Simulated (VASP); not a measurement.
# O in VASP: notebook

The runs below take O through single point, with PBE.

Program: VASP 6.6.1. These are calculated values, not measurements. Logs are shortened: lines on timing, memory, paths and dates and some standing lists are left out, and cuts for length are marked.

### Step 1. The cell of the first run

The structure is tetragonal, space group I4_1/amd (No. 141). Conventional cell: a = 3.083 Å, b = 3.083 Å, c = 4.492 Å, α = 90.00°, β = 90.00°, γ = 90.00°. Within 2.5 Å of O (site symmetry -4m2) lie 4 O at 1.91 Å.

### Step 2. Single point, PBE (z stretched by +2 % at fixed volume)

File INCAR:

```
PREC     = Accurate       # precision mode
ENCUT    = 600            # plane-wave cutoff, eV
EDIFF    = 1E-6           # SCF threshold, eV
ISMEAR   = -1             # smearing method
SIGMA    = 0.03           # smearing width, eV
LREAL    = False          # projectors in reciprocal space
LASPH    = True           # aspherical terms in the spheres
NELM     = 120            # most SCF steps
ALGO     = Normal         # electronic algorithm
ISIF     = 2              # what is computed and relaxed
LWAVE    = False          # write WAVECAR
LCHARG   = True           # write CHGCAR
GGA      = PE             # functional
LELF     = True           # ELF
LVHAR    = True         
NBANDS   = 13             # bands
GGA_COMPAT= False
```

File KPOINTS:

```
regular mesh
0
Gamma
  13 13 13
```

File POSCAR:

```
O
1.0
    0.0000000000      2.1802551055      2.2459887148
    2.1802551055      0.0000000000      2.2459887148
    2.1802551055      2.1802551055      0.0000000000
O
2
Direct
    0.0000000000      0.0000000000      0.0000000000
    0.2500000000      0.2500000000      0.2500000000
```

Potentials or basis: VASP PAW PBE potentials, release 64 (O).

Launch:

```bash
cat potpaw_PBE.64/O/POTCAR > POTCAR
mpirun -np 1 vasp_std > vasp.out
```

OUTCAR:

```text
PREC = Accurate
   ENCUT = 600
   EDIFF = 1E-6
   ISMEAR = -1
   LREAL = False
   LASPH = True
   NELM = 120
   ISIF = 2
   GGA = PE

 ion  position               nearest neighbor table
   1  0.000  0.000  0.000-   2 1.91   2 1.91   2 1.91   2 1.91
   2  0.250  0.250  0.250-   1 1.91   1 1.91   1 1.91   1 1.91

  LATTYP: Found a body centered tetragonal cell.
 ALAT       =     3.0833463396
 C/A-ratio  =     1.4568513994

  Lattice vectors:

 A1 = (  -2.1802551055,   0.0000000000,   2.2459887148)
 A2 = (   2.1802551055,   0.0000000000,   2.2459887148)
 A3 = (   0.0000000000,   2.1802551055,  -2.2459887148)

Analysis of symmetry for initial positions (statically):
=====================================================================
 Subroutine PRICEL returns:
 Original cell was already a primitive cell.

 Routine SETGRP: Setting up the symmetry group for a
 body centered tetragonal supercell.

 Subroutine GETGRP returns: Found 16 space group operations
 (whereof  8 operations were pure point group operations)
 out of a pool of 16 trial point group operations.

The static configuration has the point symmetry D_2d.
 The point group associated with its full space group is D_4h.

Analysis of symmetry for dynamics (positions and initial velocities):
=====================================================================
 Subroutine PRICEL returns:
 Original cell was already a primitive cell.

 Routine SETGRP: Setting up the symmetry group for a
 body centered tetragonal supercell.

 Subroutine GETGRP returns: Found 16 space group operations
 (whereof  8 operations were pure point group operations)
 out of a pool of 16 trial point group operations.

The dynamic configuration has the point symmetry D_2d.
 The point group associated with its full space group is D_4h.

 Subroutine INISYM returns: Found 16 space group operations
 (whereof  8 operations are pure point group operations),
 and found     1 'primitive' translations

----------------------------------------------------------------------------------------

                                     Primitive cell

  volume of cell :      21.3527

  direct lattice vectors                    reciprocal lattice vectors
     0.000000000  2.180255106  2.245988715    -0.229330962  0.229330962  0.222619106
     2.180255106  0.000000000  2.245988715     0.229330962 -0.229330962  0.222619106
     2.180255106  2.180255106  0.000000000     0.229330962  0.229330962 -0.222619106

  length of vectors
     3.130172141  3.130172141  3.083346340     0.393375961  0.393375961  0.393375961

  position of ions in fractional coordinates (direct lattice)
     0.000000000  0.000000000  0.000000000
     0.250000000  0.250000000  0.250000000

  ion indices of the primitive-cell ions
   primitive index   ion index
                 1           1
                 2           2

----------------------------------------------------------------------------------------

 KPOINTS: regular mesh

Automatic generation of k-mesh.
 Grid dimensions read from file:
 generate k-points for:   13   13   13

 Generating k-lattice:

  Cartesian coordinates                     Fractional coordinates (reciprocal lattice)
    -0.017640843  0.017640843  0.017124547     0.076923077  0.000000000  0.000000000
     0.017640843 -0.017640843  0.017124547     0.000000000  0.076923077  0.000000000
     0.017640843  0.017640843 -0.017124547    -0.000000000 -0.000000000  0.076923077

  Length of vectors
     0.030259689  0.030259689  0.030259689

  Shift w.r.t. Gamma in fractional coordinates (k-lattice)
     0.000000000  0.000000000  0.000000000

 Subroutine IBZKPT returns following result:
 ===========================================

 Found    196 irreducible k-points:

 Following reciprocal coordinates:
            Coordinates               Weight
  0.000000  0.000000  0.000000      1.000000
  0.076923  0.000000  0.000000      8.000000
  0.153846  0.000000  0.000000      8.000000
  0.230769  0.000000  0.000000      8.000000
  0.307692  0.000000  0.000000      8.000000
  0.384615  0.000000  0.000000      8.000000
[... 16 lines left out ...]
  0.384615  0.153846  0.000000      8.000000
  0.461538  0.153846  0.000000      8.000000
 [... further k-points ...]
   k-points           NKPTS =    196   k-points in BZ     NKDIM =    196   number of bands    NBANDS=     13
   number of dos      NEDOS =    301   number of ions     NIONS =      2
   total plane-waves  NPLWV =  21952
   dimension x,y,z NGX =    28 NGY =   28 NGZ =   28
   dimension x,y,z NGXF=    56 NGYF=   56 NGZF=   56
   ions per type =               2
   NGX,Y,Z   is equivalent  to a cutoff of  14.87, 14.87, 15.10 a.u.
   NGXF,Y,Z  is equivalent  to a cutoff of  29.74, 29.74, 30.19 a.u.
 SYSTEM =  unknown system
   PREC   = accura    normal or accurate (medium, high low for compatibility)
   ISTART =      0    job   : 0-new  1-cont  2-samecut
   ICHARG =      2    charge: 1-file 2-atom 10-const
   ISPIN  =      1    spin polarized calculation?
   LNONCOLLINEAR =      F non collinear calculations
   LSORBIT =      F    spin-orbit coupling
   LASPH  =      T    aspherical Exc in radial PAW
   ENCUT  =  600.0 eV  44.10 Ry    6.64 a.u.   6.25  6.25  6.16*2*pi/ulx,y,z
   NELM   =    120;   NELMIN=  2; NELMDL= -5     # of ELM steps
   EDIFF  = 0.1E-05   stopping-criterion for ELM
   LREAL  =      F    real-space projection
   EDIFFG = 0.1E-04   stopping-criterion for IOM
   NSW    =      0    number of steps for IOM
   IBRION =     -1    ionic relax: 0-MD 1-quasi-New 2-CG
   NFREE  =      0    steps in history (QN), initial steepest desc. (CG)
   ISIF   =      2    stress and relaxation
   ISYM   =      2    0-nonsym 1-usesym 2-fastsym
   POTIM  = 0.5000    time-step for ionic-motion
   TEBEG  =    0.0;   TEEND  =   0.0 temperature during run
   PSTRESS=    0.0 pullay stress
   NELECT =      12.0000    total number of electrons
   NUPDOWN=      -1.0000    fix difference up-down
   EMIN   =  10.00;   EMAX   =-10.00  energy-range for DOS
   EFERMI =   0.00;   METHOD = LEGACY
   ISMEAR =    -1;   SIGMA  =   0.03  broadening in eV -4-tet -1-fermi 0-gaus
   EFERMI_NEDOS =   21; number of points for ismear=-14 and -15
   IALGO  =     38    algorithm
   IMIX   =      4    mixing-type and parameters
     AMIX     =   0.40;   BMIX     =  1.00
     AMIX_MAG =   1.60;   BMIX_MAG =  1.00
  volume/ion in A,a.u.               =      10.68        72.05
  Fermi-wavevector in a.u.,A,eV,Ry     =   1.350987  2.552995 24.832891  1.825166
  Thomas-Fermi vector in A             =   2.478446
   LORBIT       =      0    0 simple, 1 ext, 2 COOP (PROOUT), +10 PAW based schemes
   GGA     = PE    functional components
   LHFCALC =     F    Hartree Fock is set to
   AEXX    =    0.0000 exact exchange contribution
   IVDW    =     0    specifies the selected vdW correction
   LEPSILON=     F    determine dielectric tensor
   LRPA    =     F    only Hartree local field effects (RPA)
 non-spin polarized calculation
  energy-cutoff  :      600.00
  volume of cell :       21.35
 maximum number of plane-waves:       729
 NGX is ok and might be reduce to    28
   NGX = 13   NGY = 13   NGZ = 13

 number of electron      11.9999998 magnetization

 Free energy of the ion-electron system (eV)
  ---------------------------------------------------
  ext. energy  EPLUGINS =         0.00000000
  ---------------------------------------------------
  free energy    TOTEN  =        -6.19527741 eV

  energy without entropy =       -6.19113592  energy(sigma->0) =       -6.19320666

 E-fermi :   0.4129     XC(G=0):  -9.9454

 val. band max:        0.3971507848   @ k =   0.1538   0.1538   0.0000
 cond. band min:       0.4137562349   @ k =  -0.3077  -0.0000   0.1538
 fundamental gap:      0.0166054501
 Fermi energy:         0.4129367985

 k-point     1 :       0.0000    0.0000    0.0000
  band No.  band energies     occupation
      1     -20.9843      2.00000
      2     -13.2121      2.00000
      3      -3.4833      2.00000
      4      -3.2656      2.00000
      5      -3.2656      2.00000
      6      -0.2771      2.00000
      7      -0.2771      2.00000
      8      -0.1101      2.00000
      9      10.2917      0.00000
     10      23.6679      0.00000
     11      23.9797      0.00000
     12      24.3284      0.00000
     13      24.3284      0.00000

 k-point     2 :       0.0769    0.0000    0.0000
  band No.  band energies     occupation
      1     -20.9162      2.00000
      2     -13.3391      2.00000
      3      -3.5447      2.00000
      4      -3.3374      2.00000
      5      -3.3356      2.00000
      6      -0.2134      2.00000
      7      -0.1942      2.00000
      8      -0.0308      2.00000
      9      10.4841      0.00000
     10      22.5431      0.00000
     11      23.3025      0.00000
     12      23.4008      0.00000
     13      25.4191      0.00000

 k-point     3 :       0.1538    0.0000    0.0000
  band No.  band energies     occupation
      1     -20.7167      2.00000
      2     -13.6974      2.00000
      3      -3.7125      2.00000
      4      -3.5412      2.00000
      5      -3.5117      2.00000
      6      -0.0122      2.00000
      7       0.0163      2.00000
      8       0.1836      1.99904
      9      10.9996      0.00000
     10      21.4233      0.00000
     11      22.0385      0.00000
     12      22.2850      0.00000
     13      26.9803      0.00000
[... 305 lines left out ...]
 k-point    23 :       0.3846    0.1538    0.0000
  band No.  band energies     occupation
      1     -19.6474      2.00000
      2     -15.3528      2.00000
      3      -5.0308      2.00000
      4      -4.4088      2.00000
      5      -2.9664      2.00000
      6      -0.0403      2.00000
      7       1.0666      0.00000
      8       1.3318      0.00000
      9      12.8609      0.00000
     10      16.4836      0.00000
     11      21.7400      0.00000
     12      22.2627      0.00000
     13      27.5227      0.00000

 k-point    24 :       0.4615    0.1538    0.0000
  band No.  band energies     occupation
      1     -19.2594      2.00000
      2     -15.8557      2.00000
      3      -5.3758      2.00000
      4      -4.4464      2.00000
      5      -3.0465      2.00000
      6       0.2533      1.99029
      7       1.1293      0.00000
      8       1.5759      0.00000
      9      13.3867      0.00000
     10      16.0324      0.00000
     11      21.2134      0.00000
     12      21.6556      0.00000
     13      28.2481      0.00000

 [... further k-points ...]

------------------------ aborting loop because EDIFF is reached ----------------------------------------

  FORCE on cell =-STRESS in cart. coord.  units (eV):
  Direction    XX          YY          ZZ          XY          YZ          ZX
  --------------------------------------------------------------------------------------
  -------------------------------------------------------------------------------------
  Total       -0.0999943     -0.0999943      0.0706690      0.0000000      0.0000000     -0.0000000
  in kB       -7.5029755     -7.5029755      5.3025813      0.0000000      0.0000000     -0.0000000
  external PRESSURE =      -3.2344566 kB  Pullay stress =       0.0000000 kB

 VOLUME and BASIS-vectors are now :
 -----------------------------------------------------------------------------
  energy-cutoff  :      600.00
  volume of cell :       21.35
      direct lattice vectors                 reciprocal lattice vectors
     0.000000000  2.180255106  2.245988715    -0.229330962  0.229330962  0.222619106
     2.180255106  0.000000000  2.245988715     0.229330962 -0.229330962  0.222619106
     2.180255106  2.180255106  0.000000000     0.229330962  0.229330962 -0.222619106

 POSITION                                       TOTAL-FORCE (eV/Angst)
 -----------------------------------------------------------------------------------
      0.00000      0.00000      0.00000         0.000000      0.000000      0.000000
      1.09013      1.09013      1.12299         0.000000      0.000000      0.000000
 -----------------------------------------------------------------------------------
    total drift:                                0.000000      0.000000      0.000000

  FREE ENERGIE OF THE ION-ELECTRON SYSTEM (eV)
  ---------------------------------------------------
  free  energy   TOTEN  =        -6.1952774091 eV

  energy  without entropy=       -6.1911359183  energy(sigma->0) =       -6.19320666
```

It took 35 s on 1 thread of Intel Xeon 8481C, shared host; peak memory 0.18 GiB.

What came out:

* Free energy: -6.1953 eV
* Pressure: -0.3 GPa
* Band gap on the k mesh: zero (bands 6 and 7 overlap by 1.07 eV)

### Step 3. Single point, PBE (atom 1 (O) moved by [0.0, 0.0, 0.05] A)

File INCAR:

```
PREC = Accurate
ENCUT = 600
EDIFF = 1E-6
ISMEAR = -1
SIGMA = 0.03
LREAL = False
LASPH = True
NELM = 120
ALGO = Normal
ISIF = 2
LWAVE = False
LCHARG = False
GGA = PE
NBANDS = 13
GGA_COMPAT = False
```

KPOINTS is that of step 2.

File POSCAR:

```
O
1.0
    0.0000000000      2.2019497204      2.2019497204
    2.2019497204      0.0000000000      2.2019497204
    2.2019497204      2.2019497204      0.0000000000
O
2
Direct
    0.0113535744      0.0113535744     -0.0113535744
    0.2500000000      0.2500000000      0.2500000000
```

Potentials or basis: VASP PAW PBE potentials, release 64 (O).

Launch:

```bash
cat potpaw_PBE.64/O/POTCAR > POTCAR
mpirun -np 1 vasp_std > vasp.out
```

OUTCAR:

```text
PREC = Accurate
   ENCUT = 600
   EDIFF = 1E-6
   ISMEAR = -1
   LREAL = False
   LASPH = True
   NELM = 120
   ISIF = 2
   GGA = PE

 ion  position               nearest neighbor table
   1  0.011  0.011  0.989-   2 1.88   2 1.88   2 1.94   2 1.94
   2  0.250  0.250  0.250-   1 1.88   1 1.88   1 1.94   1 1.94

  LATTYP: Found a face centered cubic cell.
 ALAT       =     4.4038994408

  Lattice vectors:

 A1 = (   0.0000000000,   2.2019497204,   2.2019497204)
 A2 = (   2.2019497204,   0.0000000000,   2.2019497204)
 A3 = (   2.2019497204,   2.2019497204,   0.0000000000)

Analysis of symmetry for initial positions (statically):
=====================================================================
 Subroutine PRICEL returns:
 Original cell was already a primitive cell.

 Routine SETGRP: Setting up the symmetry group for a
 face centered cubic supercell.

 Subroutine GETGRP returns: Found  8 space group operations
 (whereof  4 operations were pure point group operations)
 out of a pool of 48 trial point group operations.

The static configuration has the point symmetry C_2v.
[... 176 lines left out ...]
      5      -2.9583      2.00000
      6      -0.4881      2.00000
      7      -0.2386      2.00000
      8       0.0590      1.99997
      9      10.2864      0.00000
     10      23.7859      0.00000
     11      24.1063      0.00000
     12      24.4103      0.00000
     13      24.5473      0.00000
[... 354 lines left out ...]
  band No.  band energies     occupation
      1     -20.1292      2.00000
      2     -14.6229      2.00000
      3      -4.4488      2.00000
      4      -4.2989      2.00000
      5      -3.3848      2.00000
      6       0.0480      1.99998
      7       0.7864      0.00000
      8       0.9045      0.00000
      9      12.3281      0.00000
     10      18.3986      0.00000
     11      21.3807      0.00000
     12      21.6343      0.00000
     13      27.4373      0.00000

 [... further k-points ...]

------------------------ aborting loop because EDIFF is reached ----------------------------------------

  FORCE on cell =-STRESS in cart. coord.  units (eV):
  Direction    XX          YY          ZZ          XY          YZ          ZX
  --------------------------------------------------------------------------------------
  -------------------------------------------------------------------------------------
  Total       -0.0977544     -0.0977544     -0.0328981     -1.1272152      0.0000000      0.0000000
  in kB       -7.3349099     -7.3349099     -2.4684768    -84.5795218      0.0000000      0.0000000
  external PRESSURE =      -5.7127655 kB  Pullay stress =       0.0000000 kB

 VOLUME and BASIS-vectors are now :
 -----------------------------------------------------------------------------
  energy-cutoff  :      600.00
  volume of cell :       21.35
      direct lattice vectors                 reciprocal lattice vectors
     0.000000000  2.201949720  2.201949720    -0.227071488  0.227071488  0.227071488
     2.201949720  0.000000000  2.201949720     0.227071488 -0.227071488  0.227071488
     2.201949720  2.201949720  0.000000000     0.227071488  0.227071488 -0.227071488

 POSITION                                       TOTAL-FORCE (eV/Angst)
 -----------------------------------------------------------------------------------
      2.20195      2.20195      0.05000        -0.000000     -0.000000      1.180650
      1.10097      1.10097      1.10097         0.000000      0.000000     -1.180650
 -----------------------------------------------------------------------------------
    total drift:                                0.000000      0.000000     -0.000005

  FREE ENERGIE OF THE ION-ELECTRON SYSTEM (eV)
  ---------------------------------------------------
  free  energy   TOTEN  =        -6.2232236132 eV

  energy  without entropy=       -6.2191403498  energy(sigma->0) =       -6.22118198
```

stdout:

```text
POSCAR found type information on POSCAR O
 POSCAR found :  1 types and       2 ions
 scaLAPACK will be used
 LDA part: xc-table for (Slater+PW92), standard interpolation
 POSCAR, INCAR and KPOINTS ok, starting setup
 FFT: planning ... GRIDC
 FFT: planning ... GRID_SOFT
 FFT: planning ... GRID
 WAVECAR not read
 entering main loop
```

Run time: 90 s. Hardware: 1 thread of Intel Xeon 8481C, shared host; peak memory 0.21 GiB.

Results:

* Free energy: -6.2232 eV
* Pressure: -0.6 GPa
* Largest force: 1.181 eV/Å
* Band gap on the k mesh: zero (bands 6 and 7 overlap by 0.99 eV)

Forces in eV/Å, atoms in the order of the input:
```
O    0.000  0.000  1.181
O    0.000  0.000 -1.181
```

Stress tensor (GPa, compression positive):
```
-0.73 -8.46  0.00
-8.46 -0.73  0.00
 0.00  0.00 -0.25
```

Caveat: the cell differs from its parent crystal (atom 1 (O) moved by [0.0, 0.0, 0.05] A); forces of over 1 eV/Å act on the atoms, so gaps and moduli don't describe the material at rest.
